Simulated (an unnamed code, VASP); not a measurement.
One calculation of W2AuN3, two programs

```
W Au N
1.0
     5.29846    0.00000    0.00000
    -2.64923    4.58860    0.00000
     0.00000    0.00000    2.88056
W Au N
2 1 3
Direct
  0.66667 0.33333 0.95785
  0.33333 0.66667 0.95785
  0.00000 0.00000 0.94148
  0.50000 0.50000 0.44548
  0.50000 0.00000 0.44548
  0.00000 0.50000 0.44548
```

Change from the starting cell: species swapped into the ErCo3Ge2 type (P6mm, No. 183).

Alike in both runs: functional PBE; k mesh 3 × 3 × 3; occupations gaussian, width 0.15 eV; no spin polarisation.

The unnamed code relaxed the structure, and its values are those at the end. VASP's run is a single point on that final structure, the one shown.

|  | VASP | unnamed code |
| --- | --- | --- |
| version | VASP 6.6.1 | unnamed code |
| potentials or method | VASP PAW PBE potentials, release 64 (W_sv, Au_sv_GW, N) | scalar-relativistic, plane waves, PAW |
| plane-wave cutoff (eV) | 700 | 420 |
| valence electrons in the cell | 62 | 62 |

The unnamed code gave:

```
gap on the k mesh at the Fermi level (eV) : none
pressure (GPa)                            : 0.0
rms of the force components (eV/Å)        : 0.002
```

**Question.** Which values does VASP return?

**Answer.** gap on the k mesh at the Fermi level (eV): none; pressure (GPa): 0.9; rms of the force components (eV/Å): 0.009.

A gap of «none» marks a metal or a gap that the smearing closes.

The k mesh is coarse, so the values compare programs but aren't converged. Spin-orbit coupling is off throughout.

Cost of the runs:

- unnamed code: 25 s of wall time on 1 thread of an Arm Neoverse V1, started by `dft run input.yaml --threads 1 --pin off --max-ram 2560MiB --backend cpu --events-out ev --progress --plain --runs-dir out`.

Each time is that of a single run on a host shared with other jobs, which can slow it. The unnamed code's time covers its whole relaxation, of 10 steps. The unnamed code was a development build. These times show the scale of the cost.
